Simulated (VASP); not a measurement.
Mg4FeO3, 8 atoms in the cell. The structure is tetragonal, space group P4/mmm (No. 123). Conventional cell: a = 3.906 Å, b = 3.906 Å, c = 7.680 Å, α = 90.00°, β = 90.00°, γ = 90.00°. Mg (site symmetry 2mm) has 4 O at 1.95 to 2.46 Å within 2.6 Å. Fe (site symmetry 4/mmm) has 8 Mg at 3.05 Å and 10 O at 3.62 to 3.84 Å and 4 Fe at 3.91 Å within 4.0 Å. Within 2.6 Å of O (site symmetry 4mm) lie 4 Mg at 1.95 Å. O (site symmetry 4/mmm) has 8 Mg at 2.46 Å and 8 O at 3.14 Å within 3.2 Å. The cell was generated, and may not be a known phase.

| Item | Value |
| --- | --- |
| Program | VASP 6.6.1 |
| Task | single point |
| Functional | PBE |
| Potentials or basis | VASP PAW PBE potentials, release 64 (Mg_sv, Fe_sv, O) |
| Cutoff | 840 eV |
| k mesh | 5 × 5 × 2 |
| Occupations | gaussian, width 0.2 eV |
| Spin | collinear spin, ferromagnetic start |
| Starting moments | [0.0, 0.0, 0.0, 0.0, 4.0, 0.0, 0.0, 0.0] μB |
| Dipole correction | no |
| Further INCAR settings | ALGO = Normal; EDIFF = 1e-06; NBANDS = 51 |

Potentials or basis: VASP PAW PBE potentials, release 64 (Mg_sv, Fe_sv, O).

The run is started by

```console
$ cat potpaw_PBE.64/Mg_sv/POTCAR potpaw_PBE.64/Fe_sv/POTCAR potpaw_PBE.64/O/POTCAR > POTCAR
$ mpirun -np 1 vasp_std > vasp.out
```

Hardware: 1 thread of Intel(R) Xeon(R) Platinum 8375C CPU @ 2.90GHz (Ice Lake), on a shared host.

**Question.** How long does it take, and how much memory?

**Answer.** Wall time 12 min on 1 thread of Intel(R) Xeon(R) Platinum 8375C CPU @ 2.90GHz (Ice Lake), with other jobs on the host, peak memory 0.57 GiB. Counts: scf iterations 21, k points 12.
